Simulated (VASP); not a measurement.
Here is a VASP 6.6.1 calculation.

File INCAR:

```
  ALGO = Normal
  DIPOL = 0.5 0.5 0.497
  EDIFF = 1E-6
  ENCUT = 400
  GGA = PS
  GGA_COMPAT = False
  IDIPOL = 3
  ISIF = 2
  ISMEAR = 1
  IVDW = 12
  LASPH = True
  LCHARG = True
  LDIPOL = True
  LELF = True
  LREAL = False
  LVACPOTAV = True
  LVHAR = True
  LWAVE = False
  NBANDS = 40
  NELM = 120
  NELMDL = -8
  PREC = Accurate
  SIGMA = 0.1
```

KPOINTS

```
k-points
0
Gamma
  12 12 1
```

The input POSCAR:

```
Zr3MoS2
1.0
    3.1168847833      0.0000000000      0.0000000000
   -1.5584423917      2.6993014030      0.0000000000
    0.0000000000      0.0000000000     25.0498156220
Zr S Mo
3 2 1
Direct
    0.3333333333      0.6666666667      0.2794431746
    0.6666666667      0.3333333333      0.3762582303
    0.3333333333      0.6666666667      0.4790794634
    0.6666666667      0.3333333333      0.5504099367
    0.6666666667      0.3333333333      0.6790082767
    0.3333333333      0.6666666667      0.6173901717
```

Potentials or basis: VASP PAW PBE potentials, release 64 (Zr_sv, S, Mo_sv).

Command:

```sh
$ cat potpaw_PBE.64/Zr_sv/POTCAR potpaw_PBE.64/S/POTCAR potpaw_PBE.64/Mo_sv/POTCAR > POTCAR
$ mpirun -np 1 vasp_std > vasp.out
```

(1) Predict the largest force.

(2) Predict the band gap on the k mesh.

(3) What does it give for the dispersion energy per atom?

Results:

(1) 0.031 eV/Å.

(2) zero (bands 31 and 32 overlap by 0.90 eV).

(3) -0.443 eV.

Caveat: the PAW data sets were made with another functional, which shifts forces and pressure a little.

Timing: the PBEsol+D3(BJ) single point behind this (6 atoms in its input) took 5.9 min (wall time) on one MPI rank of Intel Xeon 8481C. The host was shared, so the time is rough.
